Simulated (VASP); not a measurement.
Write the native input for VASP 6.6.1 that does the following.

```
Task                   : single point
Functional             : PBE
Potentials or basis    : VASP PAW PBE potentials, release 64 (B, F)
Cutoff                 : 520 eV
k mesh                 : 6 × 6 × 4
Occupations            : gaussian, width 0.1 eV
Spin                   : no spin polarisation
Dipole correction      : no
Further INCAR settings : ALGO = Normal; EDIFF = 1e-07; NBANDS = 20
```

The structure of B3F2 lies in POSCAR:

```
B3F2
1.0
    3.4013520400      0.0000000000      0.0000000000
   -1.7006760200      2.9456572700      0.0000000000
    0.0000000000      0.0000000000      4.2188471800
B F
3 2
Direct
    0.6666666700      0.3333333300      0.2422697800
    0.6666666700      0.3333333300      0.7577302200
    0.0000000000      0.0000000000      0.5000000000
    0.0000000000      0.0000000000      0.0000000000
    0.3333333300      0.6666666700      0.5000000000
```

The cell was generated, and may not be a known phase.

One way to write it, as run:

INCAR

```
SYSTEM = B3F2
PREC     = Accurate       ! precision mode
ENCUT    = 520            ! plane-wave cutoff, eV
EDIFF    = 1E-7           ! SCF threshold, eV
ISMEAR   = 0              ! smearing method
SIGMA    = 0.1            ! smearing width, eV
LREAL    = .False.        ! projectors in reciprocal space
LASPH    = .True.         ! aspherical terms in the spheres
NELM     = 80             ! most SCF steps
ALGO     = Normal         ! electronic algorithm
ISIF     = 2              ! what is computed and relaxed
LWAVE    = .False.        ! write WAVECAR
LCHARG   = .True.         ! write CHGCAR
GGA      = PE             ! functional
LELF     = .True.         ! ELF
LVHAR    = .True.       
NBANDS   = 20             ! bands
```

KPOINTS

```
regular mesh
0
Gamma
  6 6 4
  0 0 0
```

Potentials or basis: VASP PAW PBE potentials, release 64 (B, F).

Command:

```bash
$ cat potpaw_PBE.64/B/POTCAR potpaw_PBE.64/F/POTCAR > POTCAR
$ mpirun -np 1 vasp_std > vasp.out
```

It gave:

| Property | Result |
| --- | --- |
| Pressure | 18.0 GPa |
| Largest force | 0.649 eV/Å |
| Band gap on the k mesh | zero (an odd number of electrons rules out a gap without spin polarisation) |

Caveat: the k points lie up to 0.37 Å⁻¹ apart, too coarse for converged energies and pressures of a metal; an odd number of electrons without spin polarisation forces a metal; a magnetic or distorted state may lie lower.

Run time: 15 s on 1 thread of Intel Xeon 8481C, with other jobs on the host, peak memory 0.16 GiB.
